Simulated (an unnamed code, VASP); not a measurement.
# Te2Pb in VASP and in the unnamed code

File INCAR:

```
ALGO     = Normal         # electronic algorithm
EDIFF    = 1E-6           # SCF threshold, eV
ENCUT    = 500            # plane-wave cutoff, eV
GGA      = PS             # functional
GGA_COMPAT= F            
ISIF     = 2              # what is computed and relaxed
ISMEAR   = -1             # smearing method
LASPH    = T              # aspherical terms in the spheres
LCHARG   = F              # write CHGCAR
LREAL    = F              # projectors in reciprocal space
LWAVE    = F              # write WAVECAR
NBANDS   = 20             # bands
NELM     = 120            # most SCF steps
PREC     = Accurate       # precision mode
SIGMA    = 0.02           # smearing width, eV
```

File KPOINTS:

```
k-points
0
Gamma
  4 4 4
```

The input POSCAR:

```
Te2Pb
1.0
    2.1681873077      1.2518035258      6.1015457562
   -2.1681873077      1.2518035258      6.1015457562
    0.0000000000     -2.5036070515      6.1015457562
Pb Te
1 2
Direct
   -0.0012524152     -0.0012524152     -0.0012524152
    0.4407994832      0.4407994832      0.4407994832
    0.2271195988      0.2271195988      0.2271195988
```

Input for the unnamed code:

```yaml
crystal:
  lattice:
    - [2.1681873077, 1.2518035258, 6.1015457562]
    - [-2.1681873077, 1.2518035258, 6.1015457562]
    - [0.0, -2.5036070515, 6.1015457562]
  atoms:
    - { symbol: Pb, position: [-0.0012524152, -0.0012524152, -0.0012524152] }
    - { symbol: Te, position: [0.4407994832, 0.4407994832, 0.4407994832] }
    - { symbol: Te, position: [0.2271195988, 0.2271195988, 0.2271195988] }
kpoints:
  mp_grid: { grid: [4, 4, 4] }
hamiltonian:
  xc: pbesol
scf:
  occupations: { method: fermi_dirac, width: 0.02 }
  n_extra_bands: 4
output:
  forces: true
  stress: true
  eigenvalues: true
```

Alike in both runs: task single point; functional PBEsol; k mesh 4 × 4 × 4; occupations fermi-dirac, width 0.02 eV; no spin polarisation.

|  | VASP | unnamed code |
| --- | --- | --- |
| version | VASP 6.6.1 | unnamed code |
| potentials or method | VASP PAW PBE potentials, release 64 (Pb_d, Te) | plane waves |
| plane-wave cutoff (eV) | 500 | 420 |
| valence electrons in the cell | 26 | 46 |

```csv
,VASP,unnamed code,unnamed code less VASP
pressure (GPa),-1.1,-1.1,+0.01
"traceless stress, the component that is largest in VASP (GPa)",-1.16,-1.17,-0.004
rms of the force components (eV/Å),0.080,0.078,-0.0013
```

VASP's potentials were made for PBE, not for PBEsol. Atom by atom the forces differ by 0.001 eV/Å (rms over components). VASP's potentials hold 26 valence electrons a cell and the unnamed code's 46, so a difference there can come from the potentials and not from the codes.

The k mesh is coarse, so the values compare programs but aren't converged. Neither program's run includes spin-orbit coupling.

Run times:

- unnamed code: 1.9 s of wall time on 4 threads of an Arm Neoverse N1, started by `dft run input.yaml --threads 4 --pin off --max-ram 3686MiB --backend cpu --events-out ev --progress --plain --runs-dir out`.

Each run was timed once on a shared host, so it is rough. A run may also have computed things that aren't shown. The unnamed code was a development build. These times show the scale of the cost.
